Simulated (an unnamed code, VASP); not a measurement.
## Two plane-wave programs on Ba

```
CELL_PARAMETERS angstrom
1.95500 -3.65000 0.00000
1.95500 3.65000 0.00000
0.00000 0.00000 5.87100
ATOMIC_POSITIONS crystal
Ba 0.00000 0.00000 0.00000
```

Change from the starting cell: strain +0.000 along x and y, +0.030 along z, atoms carried along.

Alike in both runs: task single point; functional r2SCAN; k mesh 14 × 14 × 8; occupations gaussian, width 0.15 eV; no spin polarisation.

```csv
,VASP,unnamed code
version,VASP 6.6.1,unnamed code
potentials or method,"VASP PAW PBE potentials, release 64 (Ba_sv)","scalar-relativistic, plane waves, PAW"
plane-wave cutoff (eV),520,500
valence electrons in the cell,10,10
```

The unnamed code gave:

```
gap on the k mesh at the Fermi level (eV)                     : none
pressure (GPa)                                                : 0.6
traceless stress, the component that is largest in VASP (GPa) : -2.81
```

**Question.** What did VASP give for the same quantities?

**Answer.** gap on the k mesh at the Fermi level (eV): none; pressure (GPa): 0.7; traceless stress, the component that is largest in VASP (GPa): -2.88.

VASP's potentials were made for PBE, not for r2SCAN. A gap of «none» marks a metal or a gap that the smearing closes. With one functional, cell and mesh, what is left measures potentials, basis and numerics.

Spin-orbit coupling is off throughout.

Run times:

- unnamed code: 52 s of wall time on 1 thread of an Arm Neoverse V1, started by `dft run input.yaml --threads 1 --pin off --max-ram 2560MiB --backend cpu --events-out ev --progress --plain --runs-dir out`.

Each time is that of a single run on a host shared with other jobs, which can slow it. A run may also have computed things that aren't shown. The unnamed code was a development build. These times show the scale of the cost.
